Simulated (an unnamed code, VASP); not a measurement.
## Two plane-wave programs on CdF2

INCAR

```
SYSTEM = CdF2
ALGO = Normal
EDIFF = 1E-6
ENCUT = 520
GGA = PS
GGA_COMPAT = .False.
ISIF = 2
ISMEAR = -1
LASPH = .True.
LCHARG = .True.
LNONCOLLINEAR = .True.
LORBIT = 11
LORBMOM = .True.
LREAL = .False.
LSORBIT = .True.
LVHAR = .True.
LWAVE = .False.
MAGMOM = 0 0 0 0 0 0 0 0 0
NBANDS = 39
NELM = 150
PREC = Accurate
SIGMA = 0.05
```

Contents of KPOINTS:

```
k-points
0
Gamma
  7 7 7
  0 0 0
```

File POSCAR:

```
CdF2
1.0
    0.0000000000      2.6940000000      2.6940000000
    2.6940000000      0.0000000000      2.6940000000
    2.6940000000      2.6940000000      0.0000000000
Cd F
1 2
Direct
    0.0000000000      0.0000000000      0.0000000000
    0.7500000000      0.7500000000      0.7500000000
    0.2500000000      0.2500000000      0.2500000000
```

Contents of input.yaml:

```yaml
crystal:
  lattice:
    - [0.0, 2.694, 2.694]
    - [2.694, 0.0, 2.694]
    - [2.694, 2.694, 0.0]
  atoms:
    - { symbol: Cd, position: [0.0, 0.0, 0.0] }
    - { symbol: F, position: [0.75, 0.75, 0.75] }
    - { symbol: F, position: [0.25, 0.25, 0.25] }
hamiltonian:
  xc: pbesol
  pseudopotentials: { kind: paw_fr }
magnetization:
  noncollinear: true
  spin_orbit: true
kpoints:
  mp_grid: { grid: [7, 7, 7] }
  band_path:
    path:
      - [[0.0, 0.0, 0.0], [0.5, 0.0, 0.5], [0.5, 0.25, 0.75], [0.375, 0.375, 0.75], [0.0, 0.0, 0.0], [0.5, 0.5, 0.5], [0.625, 0.25, 0.625], [0.5, 0.25, 0.75], [0.5, 0.5, 0.5], [0.375, 0.375, 0.75]]
      - [[0.625, 0.25, 0.625], [0.5, 0.0, 0.5]]
    npoints: 14
scf:
  occupations: { method: fermi_dirac, width: 0.05 }
  n_extra_bands: 7
output:
  forces: true
  stress: true
  eigenvalues: true
  fatbands: true
```

Alike in both runs: functional PBEsol; k mesh 7 × 7 × 7; occupations fermi-dirac, width 0.05 eV; non-collinear spin, spin-orbit coupling.

|  | VASP | unnamed code |
| --- | --- | --- |
| version | VASP 6.6.1 | unnamed code |
| potentials or method | VASP PAW PBE potentials, release 64 (Cd, F) | unnamed-code PAW |
| plane-wave cutoff (eV) | 520 | 420 |
| valence electrons in the cell | 26 | 34 |
| task | single point | band structure |

VASP gave:

- pressure (GPa): 0.5

Task: What did the unnamed code give for the same quantities?

Result: Pressure (GPa): -0.3.

VASP's potentials were made for PBE, not for PBEsol. VASP's potentials hold 26 valence electrons a cell and the unnamed code's 34, so a difference there can come from the potentials and not from the codes.

Noted on the unnamed code's run: the k mesh misses the band edges, so the gap on the mesh is wider than the one along the path.

How long it took:

- unnamed code: 6.7 s of wall time on 2 threads of an AMD EPYC 9R45 (Zen 5), started by `dft run input.yaml --threads 2 --pin off --max-ram 5632MiB --backend cpu --events-out ev --progress --plain --runs-dir out`.

Each time is that of a single run on a shared host, so it is rough. A time includes anything else that the run computed. The unnamed code was a development build. These times show the scale of the cost.
